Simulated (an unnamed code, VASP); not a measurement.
**Cu in VASP and in the unnamed code**

File INCAR:

```
SYSTEM = Cu
PREC = Accurate
ENCUT = 600
EDIFF = 1E-6
ISMEAR = 0
SIGMA = 0.1
LREAL = .False.
LASPH = .True.
NELM = 120
ALGO = Normal
ISIF = 2
LWAVE = .False.
LCHARG = .False.
GGA = PE
NBANDS = 12
GGA_COMPAT = .False.
```

KPOINTS

```
Automatic mesh
0
Gamma
  8 8 8
  0 0 0
```

POSCAR

```
Cu
1.0
    0.0000000000      1.9163571792      1.9163571792
    1.9163571792      0.0000000000      1.9163571792
    1.9163571792      1.9163571792      0.0000000000
Cu
1
Direct
    0.0000000000      0.0000000000      0.0000000000
```

Input for the unnamed code:

```yaml
crystal:
  lattice:
    - [0.0, 1.9163571792, 1.9163571792]
    - [1.9163571792, 0.0, 1.9163571792]
    - [1.9163571792, 1.9163571792, 0.0]
  atoms:
    - { symbol: Cu, position: [0.0, 0.0, 0.0] }
basis:
  ecutwfc: 420
kpoints:
  mp_grid: { grid: [8, 8, 8] }
hamiltonian:
  xc: pbe
scf:
  occupations: { method: gaussian, width: 0.1 }
output:
  forces: true
  stress: true
  eigenvalues: true
```

Alike in both runs: task single point; functional PBE; k mesh 8 × 8 × 8; occupations gaussian, width 0.1 eV; no spin polarisation.

|  | VASP | unnamed code |
| --- | --- | --- |
| version | VASP 6.6.1 | unnamed code |
| potentials or method | VASP PAW PBE potentials, release 64 (Cu) | scalar-relativistic, plane waves, PAW |
| plane-wave cutoff (eV) | 600 | 420 |
| valence electrons in the cell | 11 | 19 |

|  | VASP | unnamed code | unnamed code less VASP |
| --- | --- | --- | --- |
| gap on the k mesh at the Fermi level (eV) | none | none | - |
| pressure (GPa) | -14.1 | -14.7 | -0.67 |

A gap of «none» marks a metal or a gap that the smearing closes. VASP's potentials hold 11 valence electrons a cell and the unnamed code's 19, so a difference there can come from the potentials and not from the codes.

How long it took:

- unnamed code: 1.5 s of wall time on 1 thread (processor not recorded), started by `dft run input.yaml --threads 1 --pin off --max-ram 1331MiB --backend cpu --events-out ev --progress --plain --runs-dir out`.

Each time is that of a single run on a shared host, so it is rough. A run may also have computed things that aren't shown. The unnamed code was a development build.
